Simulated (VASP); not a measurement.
# Ho2O (P4_2/nmc) in VASP: further runs, part 3 of 3

VASP 6.6.1. Earlier steps stand in the parts before.

### Step 5. Single point, PBE

This run uses another cell than the first one, of 24.15 Å³/atom.

INCAR

```
SYSTEM = Ho2O
PREC     = Accurate       ! precision mode
ENCUT    = 600            ! plane-wave cutoff, eV
EDIFF    = 1E-6           ! SCF threshold, eV
ISMEAR   = 0              ! smearing method
SIGMA    = 0.1            ! smearing width, eV
LREAL    = .False.        ! projectors in reciprocal space
LASPH    = .True.         ! aspherical terms in the spheres
NELM     = 200            ! most SCF steps
ALGO     = Normal         ! electronic algorithm
ISIF     = 2              ! what is computed and relaxed
LWAVE    = .False.        ! write WAVECAR
LCHARG   = .False.        ! write CHGCAR
GGA      = PE             ! functional
NBANDS   = 33             ! bands
GGA_COMPAT= .False.      
LMAXMIX  = 6              ! l up to which the mixer works
```

KPOINTS

```
Automatic mesh
0
Gamma
  6 6 2
  0 0 0
```

POSCAR

```
Ho2O
1.0
    3.7157478081      0.0000000000      0.0000000000
    0.0000000000      3.7157478081      0.0000000000
    0.0000000000      0.0000000000     10.4962451006
Ho O
4 2
Direct
    0.5000000000      0.0000000000      0.1132161557
    0.5000000000      0.0000000000      0.6132161557
    0.0000000000      0.5000000000      0.3867838443
    0.0000000000      0.5000000000      0.8867838443
    0.0000000000      0.0000000000      0.5000000000
    0.5000000000      0.5000000000      0.0000000000
```

Potentials or basis: VASP PAW PBE potentials, release 64 (Ho_3, O), 4f in core.

Run with:

```bash
$ cat potpaw_PBE.64/Ho_3/POTCAR potpaw_PBE.64/O/POTCAR > POTCAR
$ mpirun -np 1 vasp_std > vasp.out
```

OUTCAR:

```text
SYSTEM = Ho2O
   PREC = Accurate
   ENCUT = 600
   EDIFF = 1E-6
   ISMEAR = 0
   LREAL = .False.
   LASPH = .True.
   NELM = 200
   ISIF = 2
   GGA = PE

 ion  position               nearest neighbor table
   1  0.500  0.000  0.113-   6 2.21   6 2.21   4 3.54   4 3.54   4 3.54   4 3.54
   2  0.500  0.000  0.613-   5 2.21   5 2.21   3 3.54   3 3.54   3 3.54   3 3.54
   3  0.000  0.500  0.387-   5 2.21   5 2.21   2 3.54   2 3.54   2 3.54   2 3.54
   4  0.000  0.500  0.887-   6 2.21   6 2.21   1 3.54   1 3.54   1 3.54   1 3.54
   5  0.000  0.000  0.500-   2 2.21   3 2.21   3 2.21   2 2.21
   6  0.500  0.500  0.000-   1 2.21   4 2.21   1 2.21   4 2.21

  LATTYP: Found a simple tetragonal cell.
 ALAT       =     3.7157478081
 C/A-ratio  =     2.8248001863

  Lattice vectors:

 A1 = (   3.7157478081,   0.0000000000,   0.0000000000)
 A2 = (   0.0000000000,   3.7157478081,   0.0000000000)
 A3 = (   0.0000000000,   0.0000000000,  10.4962451006)

Analysis of symmetry for initial positions (statically):
=====================================================================
 Subroutine PRICEL returns:
 Original cell was already a primitive cell.

 Routine SETGRP: Setting up the symmetry group for a
 simple tetragonal supercell.
[... 178 lines left out ...]
 Fermi energy:         3.2618790658

 k-point     1 :       0.0000    0.0000    0.0000
  band No.  band energies     occupation
      1     -21.5943      2.00000
      2     -21.5017      2.00000
      3     -21.0795      2.00000
      4     -21.0795      2.00000
      5     -21.0433      2.00000
      6     -21.0433      2.00000
[... 709 lines left out ...]
     32       7.1637      0.00000
     33       7.1637      0.00000

------------------------ aborting loop because EDIFF is reached ----------------------------------------

  FORCE on cell =-STRESS in cart. coord.  units (eV):
  Direction    XX          YY          ZZ          XY          YZ          ZX
  --------------------------------------------------------------------------------------
  -------------------------------------------------------------------------------------
  Total        0.6341661      0.6341661      0.2595834      0.0000000     -0.0000000      0.0000000
  in kB        7.0111168      7.0111168      2.8698626      0.0000000     -0.0000000      0.0000000
  external PRESSURE =       5.6306988 kB  Pullay stress =       0.0000000 kB

 VOLUME and BASIS-vectors are now :
 -----------------------------------------------------------------------------
  energy-cutoff  :      600.00
  volume of cell :      144.92
      direct lattice vectors                 reciprocal lattice vectors
     3.715747808  0.000000000  0.000000000     0.269124831  0.000000000  0.000000000
     0.000000000  3.715747808  0.000000000     0.000000000  0.269124831  0.000000000
     0.000000000  0.000000000 10.496245101     0.000000000  0.000000000  0.095272165

 POSITION                                       TOTAL-FORCE (eV/Angst)
 -----------------------------------------------------------------------------------
      1.85787      0.00000      1.18834        -0.000000     -0.000000      0.190845
      1.85787      0.00000      6.43647         0.000000      0.000000      0.190845
      0.00000      1.85787      4.05978         0.000000      0.000000     -0.190845
      0.00000      1.85787      9.30790         0.000000     -0.000000     -0.190845
      0.00000      0.00000      5.24812         0.000000     -0.000000      0.000000
      1.85787      1.85787      0.00000         0.000000      0.000000      0.000000
 -----------------------------------------------------------------------------------
    total drift:                                0.000000      0.000000     -0.000000

  FREE ENERGIE OF THE ION-ELECTRON SYSTEM (eV)
  ---------------------------------------------------
  free  energy   TOTEN  =       -39.4777039609 eV

  energy  without entropy=      -39.4532158024  energy(sigma->0) =      -39.46545988
```

OSZICAR:

```text
N       E                     dE             d eps       ncg     rms          rms(c)
DAV:   1     0.593496779382E+03    0.59350E+03   -0.20052E+04  1456   0.153E+03
DAV:   2     0.684621858732E+02   -0.52503E+03   -0.50477E+03  1966   0.733E+02
DAV:   3    -0.336208141513E+02   -0.10208E+03   -0.96332E+02  2228   0.234E+02
DAV:   4    -0.440363604414E+02   -0.10416E+02   -0.10027E+02  2167   0.714E+01
DAV:   5    -0.445965804863E+02   -0.56022E+00   -0.55261E+00  2192   0.248E+01    0.444E+01
DAV:   6    -0.393983353821E+02    0.51982E+01   -0.29942E+01  2552   0.328E+01    0.326E+01
DAV:   7    -0.394995312131E+02   -0.10120E+00   -0.34670E+00  2032   0.134E+01    0.130E+01
DAV:   8    -0.394745728581E+02    0.24958E-01   -0.22703E-01  2048   0.483E+00    0.114E+00
DAV:   9    -0.394778898029E+02   -0.33169E-02   -0.83904E-02  2240   0.168E+00    0.451E-01
DAV:  10    -0.394789457641E+02   -0.10560E-02   -0.19528E-02  2312   0.955E-01    0.263E-01
DAV:  11    -0.394776779974E+02    0.12678E-02   -0.53529E-03  2104   0.449E-01    0.547E-02
DAV:  12    -0.394777037718E+02   -0.25774E-04   -0.77216E-04  2248   0.178E-01    0.347E-02
DAV:  13    -0.394777115796E+02   -0.78077E-05   -0.41773E-05  2168   0.519E-02    0.334E-02
DAV:  14    -0.394777052209E+02    0.63587E-05   -0.10557E-05  2048   0.234E-02    0.122E-02
DAV:  15    -0.394777038753E+02    0.13455E-05   -0.93900E-06  1848   0.157E-02    0.141E-03
DAV:  16    -0.394777039609E+02   -0.85565E-07   -0.28691E-07  1176   0.797E-03
   1 F= -.39477704E+02 E0= -.39465460E+02  d E =-.244882E-01
```

stdout:

```text
POSCAR found type information on POSCAR HoO
 POSCAR found :  2 types and       6 ions
 scaLAPACK will be used
 LDA part: xc-table for (Slater+PW92), standard interpolation
 POSCAR, INCAR and KPOINTS ok, starting setup
 FFT: planning ... GRIDC
 FFT: planning ... GRID_SOFT
 FFT: planning ... GRID
 WAVECAR not read
 entering main loop
```

Run time: 90 s. Hardware: 1 thread of Intel Xeon 6975P-C (Granite Rapids), shared host; peak memory 0.3 GiB.

What came out:

- Free energy: -39.4777 eV
- Pressure: 0.6 GPa
- Largest force: 0.191 eV/Å
- Band gap on the k mesh: zero (bands 24 and 25 overlap by 0.11 eV)

Forces in eV/Å, atoms in the order of the input:
```
Ho   0.000  0.000  0.191
Ho   0.000  0.000  0.191
Ho   0.000  0.000 -0.191
Ho   0.000  0.000 -0.191
O    0.000  0.000  0.000
O    0.000  0.000  0.000
```

Stress tensor (GPa, compression positive):
```
0.70 0.00 0.00
0.00 0.70 0.00
0.00 0.00 0.29
```

Levels at points of the mesh, in eV from the Fermi level:
| k point | band 22 | band 23 | band 24 | band 25 | band 26 | band 27 |
| --- | --- | --- | --- | --- | --- | --- |
| (0.00, 0.00, 0.00) | -2.35 | -2.18 | -0.82 | 0.66 | 1.13 | 1.38 |
| (0.50, 0.00, 0.00) | -1.58 | -0.85 | -0.85 | 0.41 | 0.41 | 1.68 |
| (0.50, 0.50, 0.00) | -0.63 | -0.06 | -0.06 | 0.24 | 0.24 | 0.29 |
| (0.00, 0.00, 0.50) | -3.49 | -1.14 | -1.14 | 0.63 | 0.63 | 2.47 |
| (0.50, 0.00, 0.50) | -1.62 | -0.72 | -0.72 | 0.26 | 0.26 | 1.63 |
| (0.50, 0.50, 0.50) | -0.63 | 0.06 | 0.06 | 0.06 | 0.06 | 0.29 |

Caveat: spin-orbit coupling is left out, which moves the levels of the heavy elements; the 4f electrons are frozen in the core, so they carry no moment and show no levels; the run has no spin polarisation.

### Step 6. Overview

| cell | k mesh | gap on the mesh (eV) | pressure (GPa) | largest force (eV/Å) |
| --- | --- | --- | --- | --- |
| a = 3.710, b = 3.710, c = 10.446 Å, 6 atoms, atomic positions A | 8 × 8 × 4 | none | 0.9 | 0.13 |
| a = 3.709, b = 3.709, c = 10.445 Å, 6 atoms, atomic positions A | 8 × 8 × 4 | none | 0.9 | 0.14 |
| a = 3.539, b = 3.539, c = 10.102 Å, 6 atoms, atomic positions B | 8 × 8 × 4 | none | 11.0 | 0.17 |
| a = 3.716, b = 3.716, c = 10.496 Å, 6 atoms, atomic positions C | 6 × 6 × 2 | none | 0.6 | 0.19 |

Alike in all rows: task single point; level PBE; potentials or basis VASP PAW PBE potentials, release 64 (Ho_3, O), 4f in core; no spin polarisation; cutoff (eV) 600; smearing gaussian 0.1 eV.

Caveats: spin-orbit coupling is left out, which moves the levels of the heavy elements; the 4f electrons are frozen in the core, so they carry no moment and show no levels; the run has no spin polarisation; the cell stands under pressure (at least some runs).

Total energies depend on the potentials used, so only differences within one code and one set of settings carry meaning.
